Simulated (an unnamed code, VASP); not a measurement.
## One calculation of MgZn3Te4, two programs

```
CELL_PARAMETERS angstrom
6.26457 0.00000 0.00000
0.00000 6.26457 0.00000
0.00000 0.00000 6.26457
ATOMIC_POSITIONS crystal
Mg 0.00000 0.00000 0.00000
Zn 0.00000 0.50000 0.50000
Zn 0.50000 0.00000 0.50000
Zn 0.50000 0.50000 0.00000
Te 0.25674 0.25674 0.74326
Te 0.25674 0.74326 0.25674
Te 0.74326 0.25674 0.25674
Te 0.74326 0.74326 0.74326
```

Alike in both runs: functional PBE; k mesh 6 × 6 × 6; occupations gaussian, width 0.02 eV; no spin polarisation.

The unnamed code relaxed the structure, and its values are those at the end. VASP's run is a single point on that final structure, the one shown.

|  | VASP | unnamed code |
| --- | --- | --- |
| version | VASP 6.6.1 | unnamed code |
| potentials or method | VASP PAW PBE potentials, release 64 (Mg, Zn, Te), cutoff 520 eV | scalar-relativistic, plane waves, PAW |
| valence electrons in the cell | 62 | 110 |

The unnamed code gave:

```
gap on the k mesh at the Fermi level (eV) : 1.24
least direct gap on the mesh (eV)         : 1.24
pressure (GPa)                            : 0.0
rms of the force components (eV/Å)        : 0.001
```

**Question.** Which values does VASP return?

**Answer.** gap on the k mesh at the Fermi level (eV): 1.24; least direct gap on the mesh (eV): 1.24; pressure (GPa): 0.0; rms of the force components (eV/Å): 0.003.

The functional is the same, so the differences come from potentials, cutoffs and numerics. VASP's potentials hold 62 valence electrons a cell and the unnamed code's 110, so a difference there can come from the potentials and not from the codes.

Neither program's run includes spin-orbit coupling.

How long it took:

- unnamed code: 56 s of wall time on 1 thread of an Intel Xeon 6975P-C (Granite Rapids), started by `dft run input.yaml --threads 1 --pin off --max-ram 2560MiB --backend cpu --events-out ev --progress --plain --runs-dir out`.

Each run was timed once on a host shared with other jobs, which can slow it. The unnamed code's time covers its whole relaxation, of 4 steps. The unnamed code was a development build.
